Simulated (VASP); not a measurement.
A run of VASP 6.6.1:

File INCAR:

```
PREC = Accurate
ENCUT = 520
EDIFF = 1E-7
ISMEAR = 0
SIGMA = 0.03
LREAL = F
LASPH = T
NELM = 100
ALGO = Normal
ISIF = 2
LWAVE = F
LCHARG = F
GGA = PS
IVDW = 12
NBANDS = 16
```

File KPOINTS:

```
regular mesh
0
Gamma
  12 12 8
```

POSCAR

```
Se
1.0
    3.8027789001      0.0000000000      0.0000000000
   -1.9013894501      3.2933031325      0.0000000000
    0.0000000000      0.0000000000      5.3657210281
Se
3
Direct
    0.3039804700      0.0000000000      0.3333333333
    0.0000000000      0.3039804700      0.6666666667
    0.6960195300      0.6960195300      0.0000000000
```

Potentials or basis: VASP PAW PBE potentials, release 64 (Se).

The run is started by

```console
$ cat potpaw_PBE.64/Se/POTCAR > POTCAR
$ mpirun -np 1 vasp_std > vasp.out
```

Hardware: 1 thread of Intel(R) Xeon(R) 6975P-C (Granite Rapids), on a shared host.

Q: How long does it take, and how much memory?

A: Wall time 39 s on 1 thread of Intel(R) Xeon(R) 6975P-C (Granite Rapids) (shared host), peak memory 0.26 GiB. Counts: scf iterations 12, k points 131.
